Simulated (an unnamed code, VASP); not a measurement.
# Two plane-wave programs on Rb

INCAR

```
SYSTEM = Rb
ALGO     = Normal         ! electronic algorithm
EDIFF    = 1E-6           ! SCF threshold, eV
EDIFFG   = -0.01          ! ionic threshold
ENCUT    = 600            ! plane-wave cutoff, eV
IBRION   = 2              ! ionic algorithm
ISIF     = 3              ! what is computed and relaxed
ISMEAR   = 0              ! smearing method
LASPH    = .TRUE.         ! aspherical terms in the spheres
LCHARG   = .FALSE.        ! write CHGCAR
LREAL    = .FALSE.        ! projectors in reciprocal space
LWAVE    = .FALSE.        ! write WAVECAR
NELM     = 100            ! most SCF steps
NSW      = 80             ! ionic steps
PREC     = Accurate       ! precision mode
SIGMA    = 0.1            ! smearing width, eV
```

The input KPOINTS:

```
k-points
0
G
  5 5 5
  0 0 0
```

File POSCAR:

```
Rb
1.0
    4.9915730000      0.0000000000      0.0000000000
   -2.0035305509      4.5718340243      0.0000000000
   -1.4940214929     -2.2859174227      4.1783109422
Rb
1
Direct
    0.0000000000      0.0000000000      0.0000000000
```

Input for the unnamed code:

```yaml
crystal:
  lattice:
    - [4.991573, 0.0, 0.0]
    - [-2.0035305509289056, 4.5718340243083535, 0.0]
    - [-1.4940214928724684, -2.285917422721258, 4.178310942194647]
  atoms:
    - { symbol: Rb, position: [0.0, 0.0, 0.0] }
accuracy: medium
basis:
  ecutwfc: 530.622031796766
kpoints:
  mp_grid:
    grid: [5, 5, 5]
    shift: [0.0, 0.0, 0.0]
hamiltonian:
  xc: lda
  dispersion: none
scf:
  max_iter: 100
  convergence:
    dr2_threshold: 1.0e-08
  mixing:
    algorithm: msr1
    beta: 0.1
  occupations:
    method: gaussian
relax:
  cell: {}
```

Alike in both runs: task relaxation of cell and atoms; functional LDA; k mesh 5 × 5 × 5; no spin polarisation.

```csv
,VASP,unnamed code
version,VASP 6.6.1,unnamed code
potentials or method,"VASP PAW LDA potentials, release 64 (Rb_sv), cutoff 600 eV","plane waves, PAW"
occupations,"gaussian, width 0.1 eV",gaussian
valence electrons in the cell,9,9
```

```tsv
	VASP	unnamed code	unnamed code less VASP
relaxed volume (Å³/atom)	76.80	77.21	+0.402
relaxed cell length with the largest relative difference (Å)	4.647	4.656	+0.0089
```

LDA's correlation is that of Perdew and Zunger in VASP and of Perdew and Wang (1992) in the unnamed code. The unnamed code's warnings: stress scf threshold loose.

Noted on VASP's run: the volume moved by over 15 %.
